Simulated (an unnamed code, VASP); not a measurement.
Pb: VASP beside the unnamed code

```
Pb
1.0
     0.00000    3.50422    3.50422
     3.50422    0.00000    3.50422
     3.50422    3.50422    0.00000
Pb
2
Direct
  0.50000 0.50000 0.50000
  0.75000 0.75000 0.75000
```

Alike in both runs: functional r2SCAN; k mesh 4 × 4 × 4; occupations gaussian, width 0.1 eV; no spin polarisation.

The unnamed code relaxed the structure, and its values are those at the end. VASP's run is a single point on that final structure, the one shown.

|  | VASP | unnamed code |
| --- | --- | --- |
| version | VASP 6.6.1 | unnamed code |
| potentials or method | VASP PAW PBE potentials, release 64 (Pb_d) | scalar-relativistic, plane waves, PAW |
| plane-wave cutoff (eV) | 550 | 500 |
| valence electrons in the cell | 28 | 28 |

|  | VASP | unnamed code | unnamed code less VASP |
| --- | --- | --- | --- |
| gap on the k mesh at the Fermi level (eV) | none | none | - |
| pressure (GPa) | 0.0 | 0.0 | +0.01 |

VASP's potentials were made for PBE, not for r2SCAN. A gap of «none» marks a metal or a gap that the smearing closes. With one functional, cell and mesh, what is left measures potentials, basis and numerics.

The k mesh is coarse, so the values compare programs but aren't converged. Spin-orbit coupling is off throughout.
